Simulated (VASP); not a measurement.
# C28N (a cell with a defect) in VASP: notebook, part 2 of 2

VASP 6.6.1. The steps go on from the part before.

### 3 Single point, PBE

Input file INCAR:

```
SYSTEM = C28N
ALGO = Normal
EDIFF = 1E-6
ENCUT = 520
GGA = PE
ISIF = 2
ISMEAR = 0
LASPH = .TRUE.
LCHARG = .TRUE.
LELF = .TRUE.
LREAL = Auto
LVHAR = .TRUE.
LWAVE = .FALSE.
NBANDS = 78
NELM = 60
PREC = Accurate
SIGMA = 0.1
```

Input file KPOINTS:

```
k-points
0
G
  4 4 3
  0 0 0
```

Input file POSCAR:

```
C28N
1.0
    4.9330655670     -4.2721600996      0.0000000000
   -6.1663319588     -2.1360800497      0.0000000000
    0.0000000000      0.0000000000     -8.4654494173
C N
28 1
Direct
    0.5846954988      0.8664503092      0.7555803224
    0.1560283271      0.7236507859      0.7550756829
    0.7275059402      0.5808771774      0.7554027772
    0.2987918117      0.4378232661      0.7553104017
    0.8703571658      0.2950150880      0.7553662759
    0.4417811587      0.1521984915      0.7550830068
    0.0131096086      0.0093192450      0.7564189075
    0.5447024078      0.8396806605      0.2126786082
    0.1206999142      0.6974891426      0.2027585206
    0.6953534326      0.5584654051      0.2073800118
    0.2673228761      0.4143528588      0.2098350498
    0.8379945145      0.2764682304      0.2105425137
    0.4100032204      0.1302561676      0.2052274976
   -0.0130455941     -0.0158061181      0.2449242678
    0.3465799500      0.6760303606      0.7551067504
    0.9179159040      0.5330929897      0.7551265958
    0.4893949762      0.3903399171      0.7550896219
    0.0607726042      0.2473412479      0.7558400842
    0.6322762279      0.1045441752      0.7552110567
    0.2035216676      0.9617195069      0.7555721716
    0.7751806045      0.8189193806      0.7561227626
    0.5023220356      0.6049608686      0.2098123694
    0.0743302474      0.4609346372      0.2072994490
    0.6489648343      0.3219192693      0.2026862267
    0.2249064452      0.1796373027      0.2129388425
    0.7825650205      0.0352252454      0.2445891409
    0.3596462828      0.8891340477      0.2052284426
    0.9316429927      0.7429552931      0.2108424387
    0.8846285355      1.0101031877      0.3915340860
```

Potentials or basis: VASP PAW PBE potentials, release 64 (C, N).

On the command line:

```bash
$ cat potpaw_PBE.64/C/POTCAR potpaw_PBE.64/N/POTCAR > POTCAR
$ mpirun -np 1 vasp_std > vasp.out
```

Run time: 10 min. Hardware: 1 thread of AMD EPYC 9R45 (Zen 5), shared host; peak memory 0.59 GiB.

The run converged. Its results:

| Quantity | Value |
| --- | --- |
| Free energy | -262.2185 eV |
| Pressure | 2.0 GPa |
| Largest force | 0.161 eV/Å |
| Band gap on the k mesh | zero (an odd number of electrons rules out a gap without spin polarisation) |

Forces in eV/Å, atoms in the order of the input:
```
C    0.002  0.004  0.001
C    0.009 -0.001  0.002
C    0.003  0.000  0.002
C   -0.003 -0.005 -0.007
C    0.001 -0.004  0.001
C   -0.004  0.004  0.000
C   -0.001  0.001 -0.001
C   -0.005 -0.003  0.007
C   -0.008  0.000  0.000
C    0.001  0.011  0.000
C   -0.010  0.003  0.002
C   -0.008  0.008  0.009
C    0.009 -0.002  0.000
C    0.052 -0.017  0.060
C   -0.004  0.002 -0.001
C   -0.003 -0.005  0.001
C    0.001  0.000  0.000
C    0.005 -0.004  0.004
C    0.004  0.004 -0.002
C   -0.003  0.004 -0.001
C    0.010 -0.006  0.004
C    0.004 -0.001  0.004
C    0.010 -0.015  0.001
C   -0.005  0.007  0.005
C   -0.004  0.009  0.006
C   -0.052  0.020  0.061
C   -0.005 -0.001  0.001
C    0.004 -0.011  0.003
N    0.000  0.000 -0.161
```

Stress tensor (GPa, compression positive):
```
 2.54  0.29 -0.02
 0.29  2.89  0.02
-0.02  0.02  0.48
```

Levels at points of the mesh, in eV from the Fermi level:
```tsv
k point	band 56	band 57	band 58	band 59	band 60	band 61	band 62	band 63
(0.00, 0.00, 0.00)	-2.28	-2.11	-1.06	0.00	2.70	4.25	4.39	4.42
(0.50, 0.00, 0.00)	-0.88	-0.83	-0.67	0.10	1.64	1.99	2.23	2.28
(0.00, 0.50, 0.00)	-0.87	-0.82	-0.56	-0.31	1.56	2.23	2.25	2.47
(0.50, 0.50, 0.00)	-0.83	-0.78	-0.25	0.61	0.86	2.08	2.24	2.29
```

Caveat: an odd number of electrons without spin polarisation forces a metal; a magnetic or distorted state may lie lower.

### 4 Single point, PBE

Input file INCAR:

```
SYSTEM = C28N
PREC     = Accurate       ! precision mode
ENCUT    = 520            ! plane-wave cutoff, eV
EDIFF    = 1E-6           ! SCF threshold, eV
ISMEAR   = 0              ! smearing method
SIGMA    = 0.1            ! smearing width, eV
LREAL    = Auto         
LASPH    = .True.         ! aspherical terms in the spheres
NELM     = 60             ! most SCF steps
ALGO     = Normal         ! electronic algorithm
ISIF     = 2              ! what is computed and relaxed
LWAVE    = .False.        ! write WAVECAR
LCHARG   = .False.        ! write CHGCAR
GGA      = PE             ! functional
NBANDS   = 78             ! bands
```

Input file KPOINTS:

```
Automatic mesh
0
Gamma
  4 4 3
  0 0 0
```

Input file POSCAR:

```
C28N
1.0
    4.9330655670     -4.2721600996      0.0000000000
   -6.1663319588     -2.1360800497      0.0000000000
    0.0000000000      0.0000000000     -8.4654494173
C N
28 1
Direct
    0.5996325148      0.8554285670      0.7541157811
    0.1710598628      0.7125476780      0.7536430360
    0.7424889510      0.5697339523      0.7538065241
    0.3138262418      0.4267930182      0.7538651152
    0.8853606233      0.2839466018      0.7547797742
    0.4568398565      0.1411197081      0.7539498124
    0.0281960178     -0.0016473644      0.7542330815
    0.5313795163      0.8451301405      0.1976779870
    0.1124145712      0.7078404925      0.2135770838
    0.6853693751      0.5663712379      0.2192255731
    0.2583475416      0.4247663569      0.2052726222
    0.8318564752      0.2828442494      0.2290967560
    0.3999913561      0.1400658595      0.2132742057
   -0.0261996225     -0.0029292058      0.2257297759
    0.3615908209      0.6649718594      0.7537055253
    0.9329614066      0.5220026771      0.7540544731
    0.5043709287      0.3792061272      0.7537310408
    0.0757830835      0.2363776276      0.7546036466
    0.6473031943      0.0935241734      0.7544553969
    0.2186497409      0.9506639518      0.7537693140
    0.7901028332      0.8078499688      0.7540179718
    0.4923186484      0.6123379665      0.2034750803
    0.0697458452      0.4736669785      0.2109372949
    0.6380762595      0.3303532860      0.2243989547
    0.2138212282      0.1878452451      0.2115712837
    0.7718749403      0.0357091852      0.2234270039
    0.3501971014      0.8974003183      0.2056558269
    0.9228461658      0.7561614709      0.2254318591
    0.8407681225      1.0903832814      0.3891020828
```

On the command line:

```bash
$ cat potpaw_PBE.64/C/POTCAR potpaw_PBE.64/N/POTCAR > POTCAR
$ mpirun -np 1 vasp_std > vasp.out
```

It took 9 min on 1 thread of AMD EPYC 9R45 (Zen 5), shared host; peak memory 0.59 GiB.

Results (log left out):

* Free energy: -261.2130 eV
* Pressure: 1.6 GPa
* Largest force: 0.094 eV/Å
* Band gap on the k mesh: zero (an odd number of electrons rules out a gap without spin polarisation)

Forces on the atoms (eV/Å):
```
C    0.001 -0.002  0.000
C   -0.003 -0.007 -0.003
C    0.006  0.005  0.000
C   -0.002 -0.001 -0.009
C   -0.002  0.002  0.001
C    0.002  0.001 -0.002
C   -0.003  0.000 -0.003
C    0.020 -0.027  0.007
C   -0.018 -0.005  0.004
C   -0.037  0.005 -0.001
C   -0.009 -0.002  0.003
C    0.001 -0.003  0.005
C    0.020  0.005  0.010
C    0.010 -0.004  0.002
C   -0.001  0.004 -0.001
C    0.002 -0.002 -0.002
C   -0.004 -0.002 -0.003
C    0.001 -0.003 -0.002
C    0.001 -0.001 -0.003
C   -0.004 -0.002 -0.001
C   -0.003  0.008 -0.005
C    0.010 -0.022  0.004
C    0.023  0.004 -0.001
C    0.009  0.020  0.001
C    0.011  0.016  0.003
C    0.013  0.045  0.081
C   -0.028 -0.010  0.000
C   -0.017 -0.005  0.004
N    0.000 -0.017 -0.090
```

Stress tensor (GPa, compression positive):
```
-0.19  0.44  0.02
 0.44  4.59  0.02
 0.02  0.02  0.41
```

Levels at points of the mesh, in eV from the Fermi level:
| k point | band 55 | band 56 | band 57 | band 58 | band 59 | band 60 | band 61 | band 62 |
| --- | --- | --- | --- | --- | --- | --- | --- | --- |
| (0.00, 0.00, 0.00) | -2.80 | -2.43 | -2.43 | -0.70 | 0.24 | 1.57 | 3.93 | 4.06 |
| (0.50, 0.00, 0.00) | -1.69 | -1.07 | -1.00 | -0.89 | 0.07 | 1.15 | 1.99 | 2.07 |
| (0.00, 0.50, 0.00) | -1.74 | -1.02 | -0.97 | -0.74 | -0.20 | 1.05 | 2.06 | 2.08 |
| (0.50, 0.50, 0.00) | -1.66 | -0.99 | -0.95 | -0.55 | 0.02 | 0.80 | 1.67 | 2.07 |

Caveat: an odd number of electrons without spin polarisation forces a metal; a magnetic or distorted state may lie lower.

### 5 Summary

```csv
cell,gap on the mesh (eV),pressure (GPa),largest force (eV/Å)
"as given, atomic positions A",none,2.0,0.16
"as given, atomic positions B",none,2.0,0.16
"as given, atomic positions C",none,1.6,0.09
```

Alike in all rows: task single point; level PBE; potentials or basis VASP PAW PBE potentials, release 64 (C, N); no spin polarisation; k mesh 4 × 4 × 3; cutoff (eV) 520; smearing gaussian 0.1 eV.

Caveats: an odd number of electrons without spin polarisation forces a metal; a magnetic or distorted state may lie lower.

Total energies depend on the potentials used, so only differences within one code and one set of settings carry meaning.
